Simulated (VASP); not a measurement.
Input of a VASP 6.6.1 run:

Contents of INCAR:

```
SYSTEM = Si7Mo
PREC = Accurate
ENCUT = 500
EDIFF = 1E-6
ISMEAR = 0
SIGMA = 0.1
LREAL = .False.
LASPH = .True.
NELM = 200
ALGO = Normal
ISIF = 2
LWAVE = .False.
LCHARG = .False.
ISPIN = 2
MAGMOM = 0 0 0 0 0 0 0 1
LORBIT = 11
LMAXMIX = 4
GGA = PE
NBANDS = 35
GGA_COMPAT = .False.
```

KPOINTS

```
regular mesh
0
Gamma
  6 6 4
  0 0 0
```

POSCAR

```
Si7Mo
1.0
    4.4379723141      0.0000000000      0.0000000000
   -2.2189861570      3.8433967653      0.0000000000
    0.0000000000      0.0000000000      7.0590245353
Si Mo
7 1
Direct
    0.3333333333      0.6666666667      0.0000000000
    0.6666666667      0.3333333333      0.0000000000
    0.3333333333      0.6666666667      0.6635500566
    0.6666666667      0.3333333333      0.6635500566
    0.6666666667      0.3333333333      0.3364499434
    0.3333333333      0.6666666667      0.3364499434
    0.0000000000      0.0000000000      0.0000000000
    0.0000000000      0.0000000000      0.5000000000
```

Potentials or basis: VASP PAW PBE potentials, release 64 (Si, Mo_sv).

Launch:

```console
$ cat potpaw_PBE.64/Si/POTCAR potpaw_PBE.64/Mo_sv/POTCAR > POTCAR
$ mpirun -np 1 vasp_std > vasp.out
```

Estimate the band gap on the k mesh.

zero (filled and empty bands overlap).

What does it give for the largest force?

0.015 eV/Å.

Predict the net moment.

0.00 μB per cell.

Forces on the atoms (eV/Å):
```
Si   0.000  0.000  0.000
Si   0.000  0.000  0.000
Si   0.000  0.000  0.015
Si   0.000  0.000  0.015
Si   0.000  0.000 -0.015
Si   0.000  0.000 -0.015
Si   0.000  0.000  0.000
Mo   0.000  0.000  0.000
```

The PBE single point behind this (8 atoms in its input) took 87 s of wall time on one MPI rank of virtual AMD Turin. The host was shared with other jobs, which can slow a run.
